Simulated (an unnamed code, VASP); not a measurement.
**One calculation of Te3O7, two programs**

```
Te O
1.0
     3.13841    1.81196    8.04866
    -3.13841    1.81196    8.04866
     0.00000   -3.62392    8.04866
Te O
3 7
Direct
  0.41606 0.41606 0.41606
  0.58394 0.58394 0.58394
  0.00000 0.00000 0.00000
  0.50000 0.50000 0.50000
  0.20803 0.20803 0.70803
  0.70803 0.20803 0.20803
  0.20803 0.70803 0.20803
  0.79197 0.29197 0.79197
  0.29197 0.79197 0.79197
  0.79197 0.79197 0.29197
```

Alike in both runs: task relaxation of cell and atoms; functional PBE; k mesh 3 × 3 × 3; occupations gaussian, width 0.1 eV; no spin polarisation.

|  | VASP | unnamed code |
| --- | --- | --- |
| version | VASP 6.6.1 | unnamed code |
| potentials or method | VASP PAW PBE potentials, release 64 (Te, O) | scalar-relativistic, plane waves, PAW |
| plane-wave cutoff (eV) | 600 | 420 |
| valence electrons in the cell | 60 | 90 |

|  | VASP | unnamed code | unnamed code less VASP |
| --- | --- | --- | --- |
| gap on the k mesh at the Fermi level, each at its own relaxed structure (eV) | 0.51 | 0.51 | -0.005 |
| relaxed volume (Å³/atom) | 24.76 | 24.99 | +0.232 |
| relaxed length of the cell vector where the two differ most in proportion (Å) | 8.730 | 8.734 | +0.0036 |

VASP's potentials hold 60 valence electrons a cell and the unnamed code's 90, so a difference there can come from the potentials and not from the codes.

Spin-orbit coupling is off throughout.

How long it took:

- unnamed code: 42 s of wall time on 1 thread of an Arm Neoverse V1, started by `dft run input.yaml --threads 1 --pin off --max-ram 2560MiB --backend cpu --events-out ev --progress --plain --runs-dir out`.

Each run was timed once on a shared host, so it is rough. The unnamed code's time covers its whole relaxation, of 6 steps. The unnamed code was a development build.
